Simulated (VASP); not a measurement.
# WS2 in VASP: single point with PBEsol

Aim: the single point of WS2 with PBEsol.

Everything below comes from runs of VASP 6.6.1. Logs are shortened: lines on timing, memory, paths and dates and some standing lists are left out, and cuts for length are marked.

### Step 1. The cell of the first run

The cell holds a sheet with vacuum, 3 atoms: a = 3.170 Å, b = 3.170 Å, c = 19.125 Å, α = 90.00°, β = 90.00°, γ = 120.00°.

### Step 2. Single point, PBEsol

Contents of INCAR:

```
ALGO     = Normal         # electronic algorithm
DIPOL    = 0.5 0.5 0.500
EDIFF    = 1E-6           # SCF threshold, eV
ENCUT    = 400            # plane-wave cutoff, eV
GGA      = PS             # functional
GGA_COMPAT= False        
IDIPOL   = 3            
ISIF     = 2              # what is computed and relaxed
ISMEAR   = 0              # smearing method
LASPH    = True           # aspherical terms in the spheres
LCHARG   = False          # write CHGCAR
LDIPOL   = True         
LREAL    = False          # projectors in reciprocal space
LWAVE    = False          # write WAVECAR
NBANDS   = 20             # bands
NELM     = 120            # most SCF steps
NELMDL   = -8           
PREC     = Accurate       # precision mode
SIGMA    = 0.03           # smearing width, eV
```

Contents of KPOINTS:

```
k-points
0
Gamma
  12 12 1
```

Contents of POSCAR:

```
WS2
1.0
    3.1699794392      0.0000000000      0.0000000000
   -1.5849897196      2.7452827238      0.0000000000
    0.0000000000      0.0000000000     19.1252584108
S W
2 1
Direct
    0.6666666667      0.3333333333      0.4182950017
    0.6666666667      0.3333333333      0.5817049983
    0.3333333333      0.6666666667      0.5000000000
```

Potentials or basis: VASP PAW PBE potentials, release 64 (S, W_sv).

Started as:

```
$ cat potpaw_PBE.64/S/POTCAR potpaw_PBE.64/W_sv/POTCAR > POTCAR
$ mpirun -np 1 vasp_std > vasp.out
```

OUTCAR:

```text
EDIFF = 1E-6
   ENCUT = 400
   GGA = PS
   ISIF = 2
   ISMEAR = 0
   LASPH = True
   LREAL = False
   NELM = 120
   NELMDL = -8
   PREC = Accurate

 ion  position               nearest neighbor table
   1  0.667  0.333  0.418-   3 2.41   3 2.41   3 2.41
   2  0.667  0.333  0.582-   3 2.41   3 2.41   3 2.41
   3  0.333  0.667  0.500-   1 2.41   2 2.41   1 2.41   2 2.41   1 2.41   2 2.41

  LATTYP: Found a hexagonal cell.
 ALAT       =     3.1699794392
 C/A-ratio  =     6.0332436780

  Lattice vectors:

 A1 = (   3.1699794392,   0.0000000000,   0.0000000000)
 A2 = (  -1.5849897196,   2.7452827238,   0.0000000000)
 A3 = (   0.0000000000,   0.0000000000,  19.1252584108)

Analysis of symmetry for initial positions (statically):
=====================================================================
 Subroutine PRICEL returns:
 Original cell was already a primitive cell.

 Routine SETGRP: Setting up the symmetry group for a
 hexagonal supercell.

 Subroutine GETGRP returns: Found 12 space group operations
 (whereof 12 operations were pure point group operations)
 out of a pool of 24 trial point group operations.

The static configuration has the point symmetry D_3h.

Analysis of symmetry for dynamics (positions and initial velocities):
=====================================================================
 Subroutine PRICEL returns:
 Original cell was already a primitive cell.

 Routine SETGRP: Setting up the symmetry group for a
 hexagonal supercell.

 Subroutine GETGRP returns: Found 12 space group operations
 (whereof 12 operations were pure point group operations)
 out of a pool of 24 trial point group operations.

The dynamic configuration has the point symmetry D_3h.

 Subroutine INISYM returns: Found 12 space group operations
 (whereof 12 operations are pure point group operations),
 and found     1 'primitive' translations

----------------------------------------------------------------------------------------

                                     Primitive cell

  volume of cell :     166.4374

  direct lattice vectors                    reciprocal lattice vectors
     3.169979439  0.000000000  0.000000000     0.315459459  0.182130604  0.000000000
    -1.584989720  2.745282724  0.000000000     0.000000000  0.364261208  0.000000000
     0.000000000  0.000000000 19.125258411     0.000000000  0.000000000  0.052286875

  length of vectors
     3.169979439  3.169979439 19.125258411     0.364261208  0.364261208  0.052286875

  position of ions in fractional coordinates (direct lattice)
     0.666666667  0.333333333  0.418295002
     0.666666667  0.333333333  0.581704998
     0.333333333  0.666666667  0.500000000

  ion indices of the primitive-cell ions
   primitive index   ion index
                 1           1
                 2           2
                 3           3

----------------------------------------------------------------------------------------

 KPOINTS: k-points

Automatic generation of k-mesh.
 Grid dimensions read from file:
 generate k-points for:   12   12    1

 Generating k-lattice:

  Cartesian coordinates                     Fractional coordinates (reciprocal lattice)
     0.026288288  0.015177550  0.000000000     0.083333333 -0.000000000  0.000000000
     0.000000000  0.030355101  0.000000000     0.000000000  0.083333333  0.000000000
     0.000000000  0.000000000  0.052286875     0.000000000  0.000000000  1.000000000

  Length of vectors
     0.030355101  0.030355101  0.052286875

  Shift w.r.t. Gamma in fractional coordinates (k-lattice)
     0.000000000  0.000000000  0.000000000

 Subroutine IBZKPT returns following result:
 ===========================================

 Found     19 irreducible k-points:

 Following reciprocal coordinates:
            Coordinates               Weight
  0.000000  0.000000  0.000000      1.000000
  0.083333  0.000000  0.000000      6.000000
  0.166667  0.000000  0.000000      6.000000
  0.250000  0.000000  0.000000      6.000000
  0.333333 -0.000000  0.000000      6.000000
  0.416667  0.000000  0.000000      6.000000
[... 11 lines left out ...]
  0.333333  0.250000  0.000000     12.000000
  0.333333  0.333333  0.000000      2.000000
   k-points           NKPTS =     19   k-points in BZ     NKDIM =     19   number of bands    NBANDS=     20
   number of dos      NEDOS =    301   number of ions     NIONS =      3
   total plane-waves  NPLWV =  72576
   dimension x,y,z NGX =    24 NGY =   24 NGZ =  126
   dimension x,y,z NGXF=    48 NGYF=   48 NGZF=  252
   ions per type =               2   1
   NGX,Y,Z   is equivalent  to a cutoff of  12.59, 12.59, 10.95 a.u.
   NGXF,Y,Z  is equivalent  to a cutoff of  25.17, 25.17, 21.91 a.u.
 SYSTEM =  unknown system
   PREC   = accura    normal or accurate (medium, high low for compatibility)
   ISTART =      0    job   : 0-new  1-cont  2-samecut
   ICHARG =      2    charge: 1-file 2-atom 10-const
   ISPIN  =      1    spin polarized calculation?
   LNONCOLLINEAR =      F non collinear calculations
   LSORBIT =      F    spin-orbit coupling
   LASPH  =      T    aspherical Exc in radial PAW
   ENCUT  =  400.0 eV  29.40 Ry    5.42 a.u.   5.17  5.17 31.19*2*pi/ulx,y,z
   NELM   =    120;   NELMIN=  2; NELMDL= -8     # of ELM steps
   EDIFF  = 0.1E-05   stopping-criterion for ELM
   LREAL  =      F    real-space projection
   EDIFFG = 0.1E-04   stopping-criterion for IOM
   NSW    =      0    number of steps for IOM
   IBRION =     -1    ionic relax: 0-MD 1-quasi-New 2-CG
   NFREE  =      0    steps in history (QN), initial steepest desc. (CG)
   ISIF   =      2    stress and relaxation
   ISYM   =      2    0-nonsym 1-usesym 2-fastsym
   POTIM  = 0.5000    time-step for ionic-motion
   TEBEG  =    0.0;   TEEND  =   0.0 temperature during run
   PSTRESS=    0.0 pullay stress
   NELECT =      26.0000    total number of electrons
   NUPDOWN=      -1.0000    fix difference up-down
   EMIN   =  10.00;   EMAX   =-10.00  energy-range for DOS
   EFERMI =   0.00;   METHOD = LEGACY
   ISMEAR =     0;   SIGMA  =   0.03  broadening in eV -4-tet -1-fermi 0-gaus
   EFERMI_NEDOS =   21; number of points for ismear=-14 and -15
   IALGO  =     38    algorithm
   IMIX   =      4    mixing-type and parameters
     AMIX     =   0.40;   BMIX     =  1.00
     AMIX_MAG =   1.60;   BMIX_MAG =  1.00
  volume/ion in A,a.u.               =      55.48       374.39
  Fermi-wavevector in a.u.,A,eV,Ry     =   0.881690  1.666152 10.576848  0.777376
  Thomas-Fermi vector in A             =   2.002220
   LORBIT       =      0    0 simple, 1 ext, 2 COOP (PROOUT), +10 PAW based schemes
   GGA     = PS    functional components
   LHFCALC =     F    Hartree Fock is set to
   AEXX    =    0.0000 exact exchange contribution
   IVDW    =     0    specifies the selected vdW correction
   LEPSILON=     F    determine dielectric tensor
   LRPA    =     F    only Hartree local field effects (RPA)
 non-spin polarized calculation
 Gauss-broadening in eV      SIGMA  =   0.03
  energy-cutoff  :      400.00
  volume of cell :      166.44
 maximum number of plane-waves:      3045
 NGX is ok and might be reduce to    24

 dipolmoment           0.000000      0.000000      0.000000 electrons x Angstroem

 number of electron      25.9999994 magnetization

 dipolmoment           0.000000      0.000000     -0.000000 electrons x Angstroem

 Free energy of the ion-electron system (eV)
  ---------------------------------------------------
  ext. energy  EPLUGINS =         0.00000000
  ---------------------------------------------------
  free energy    TOTEN  =       -25.24257909 eV

  energy without entropy =      -25.24257909  energy(sigma->0) =      -25.24257909

 E-fermi :  -1.5787     XC(G=0):  -4.0498

 val. band max:       -1.7432655905   @ k =   0.3333   0.3333   0.0000
 cond. band min:       0.0988620280   @ k =   0.3333   0.3333   0.0000
 fundamental gap:      1.8421276185
 Fermi energy:        -1.5787088167

 k-point     1 :       0.0000    0.0000    0.0000
  band No.  band energies     occupation
      1     -75.6806      2.00000
      2     -39.9367      2.00000
      3     -39.7693      2.00000
      4     -39.7693      2.00000
      5     -16.5430      2.00000
      6     -14.8579      2.00000
[... 12 lines left out ...]
     19       3.7698      0.00000
     20       3.8754      0.00000

 k-point     2 :       0.0833    0.0000    0.0000
  band No.  band energies     occupation
      1     -75.6794      2.00000
      2     -39.9323      2.00000
      3     -39.7934      2.00000
      4     -39.7749      2.00000
      5     -16.4254      2.00000
      6     -14.8152      2.00000
[... 12 lines left out ...]
     19       3.9082      0.00000
     20       4.2246      0.00000

 k-point     3 :       0.1667    0.0000    0.0000
  band No.  band energies     occupation
      1     -75.6761      2.00000
      2     -39.9205      2.00000
      3     -39.8587      2.00000
      4     -39.7901      2.00000
      5     -16.0906      2.00000
      6     -14.6939      2.00000
[... 12 lines left out ...]
     19       4.3082      0.00000
     20       4.9804      0.00000

 k-point     4 :       0.2500    0.0000    0.0000
  band No.  band energies     occupation
      1     -75.6716      2.00000
      2     -39.9467      2.00000
      3     -39.9042      2.00000
      4     -39.8108      2.00000
      5     -15.5926      2.00000
      6     -14.5156      2.00000
[... 12 lines left out ...]
     19       4.9204      0.00000
     20       5.5498      0.00000

 k-point     5 :       0.3333   -0.0000    0.0000
  band No.  band energies     occupation
      1     -75.6672      2.00000
      2     -40.0334      2.00000
      3     -39.8879      2.00000
      4     -39.8314      2.00000
      5     -15.0279      2.00000
      6     -14.3192      2.00000
[... 12 lines left out ...]
     19       5.5519      0.00000
     20       5.6376      0.00000

 k-point     6 :       0.4167    0.0000    0.0000
  band No.  band energies     occupation
      1     -75.6639      2.00000
      2     -40.0960      2.00000
      3     -39.8760      2.00000
      4     -39.8465      2.00000
      5     -14.5497      2.00000
      6     -14.1610      2.00000
[... 12 lines left out ...]
     19       5.8034      0.00000
     20       5.9584      0.00000

 k-point     7 :       0.5000    0.0000    0.0000
  band No.  band energies     occupation
      1     -75.6627      2.00000
      2     -40.1188      2.00000
      3     -39.8716      2.00000
      4     -39.8520      2.00000
      5     -14.3546      2.00000
      6     -14.0994      2.00000
[... 12 lines left out ...]
     19       5.9017      0.00000
     20       6.1982      0.00000
[... 162 lines left out ...]
 k-point    15 :       0.3333    0.1667    0.0000
  band No.  band energies     occupation
      1     -75.6627      2.00000
      2     -40.0752      2.00000
      3     -39.8972      2.00000
      4     -39.8716      2.00000
      5     -14.3789      2.00000
      6     -14.0791      2.00000
[... 12 lines left out ...]
     19       6.5489      0.00000
     20       6.7775      0.00000

 k-point    16 :       0.4167    0.1667    0.0000
  band No.  band energies     occupation
      1     -75.6617      2.00000
      2     -40.0904      2.00000
      3     -39.9068      2.00000
      4     -39.8678      2.00000
      5     -14.2073      2.00000
      6     -14.0195      2.00000
[... 12 lines left out ...]
     19       6.9163      0.00000
     20       7.5465      0.00000

 k-point    17 :       0.2500    0.2500    0.0000
  band No.  band energies     occupation
      1     -75.6627      2.00000
      2     -40.0546      2.00000
      3     -39.9185      2.00000
      4     -39.8716      2.00000
      5     -14.3869      2.00000
      6     -14.0723      2.00000
[... 12 lines left out ...]
     19       6.3320      0.00000
     20       6.8016      0.00000

 k-point    18 :       0.3333    0.2500    0.0000
  band No.  band energies     occupation
      1     -75.6611      2.00000
      2     -40.0588      2.00000
      3     -39.9536      2.00000
      4     -39.8657      2.00000
      5     -14.1220      2.00000
      6     -13.9704      2.00000
[... 12 lines left out ...]
     19       6.0384      0.00000
     20       7.4237      0.00000

 k-point    19 :       0.3333    0.3333    0.0000
  band No.  band energies     occupation
      1     -75.6605      2.00000
      2     -40.0311      2.00000
      3     -39.9959      2.00000
      4     -39.8635      2.00000
      5     -14.0257      2.00000
      6     -13.9270      2.00000
[... 12 lines left out ...]
     19       5.3777      0.00000
     20       7.6189      0.00000

------------------------ aborting loop because EDIFF is reached ----------------------------------------

 vacuum level on the upper side and lower side of the slab       (xc-potential included)        -0.115        -0.115

  FORCE on cell =-STRESS in cart. coord.  units (eV):
  Direction    XX          YY          ZZ          XY          YZ          ZX
  --------------------------------------------------------------------------------------
  -------------------------------------------------------------------------------------
  Total       -0.8236562     -0.8236562     -0.2461770      0.0000000      0.0000000     -0.0000000
  in kB       -7.9287684     -7.9287684     -2.3697758      0.0000000      0.0000000     -0.0000000
  external PRESSURE =      -6.0757709 kB  Pullay stress =       0.0000000 kB

 VOLUME and BASIS-vectors are now :
 -----------------------------------------------------------------------------
  energy-cutoff  :      400.00
  volume of cell :      166.44
      direct lattice vectors                 reciprocal lattice vectors
     3.169979439  0.000000000  0.000000000     0.315459459  0.182130604  0.000000000
    -1.584989720  2.745282724  0.000000000     0.000000000  0.364261208  0.000000000
     0.000000000  0.000000000 19.125258411     0.000000000  0.000000000  0.052286875

 POSITION                                       TOTAL-FORCE (eV/Angst)
 -----------------------------------------------------------------------------------
      1.58499      0.91509      8.00000         0.000000     -0.000000      0.070574
      1.58499      0.91509     11.12526        -0.000000      0.000000     -0.070574
     -0.00000      1.83019      9.56263        -0.000000     -0.000000      0.000000
 -----------------------------------------------------------------------------------
    total drift:                               -0.000000      0.000000     -0.000000

  FREE ENERGIE OF THE ION-ELECTRON SYSTEM (eV)
  ---------------------------------------------------
  free  energy   TOTEN  =       -25.2425790941 eV

  energy  without entropy=      -25.2425790941  energy(sigma->0) =      -25.24257909

 vacuum level on the upper side and lower side of the slab         3.895         3.895
```

Wall time 76 s (1 thread of Intel Xeon 8481C, shared host); peak memory 0.26 GiB.

What came out:

```yaml
Free_energy: -25.2426 eV
Largest_force: 0.071 eV/Å
Band_gap_on_the_k_mesh: 1.84 eV
```

Forces on the atoms (eV/Å):
```
S    0.000  0.000  0.071
S    0.000  0.000 -0.071
W    0.000  0.000  0.000
```

Levels at points of the mesh, in eV from the valence-band top:
| k point | band 9 | band 10 | band 11 | band 12 | band 13 | band 14 | band 15 | band 16 | band 17 | band 18 |
| --- | --- | --- | --- | --- | --- | --- | --- | --- | --- | --- |
| (0.00, 0.00, 0.00) | -2.87 | -2.11 | -1.61 | -1.61 | -0.05 | 2.93 | 2.93 | 3.12 | 3.12 | 5.05 |
| (0.50, 0.00, 0.00) | -4.46 | -3.43 | -2.12 | -1.24 | -0.94 | 2.90 | 3.35 | 4.07 | 4.81 | 5.11 |

Caveat: the PAW data sets were made with another functional, which shifts forces and pressure a little; spin-orbit coupling is left out, which moves the levels of the heavy elements.
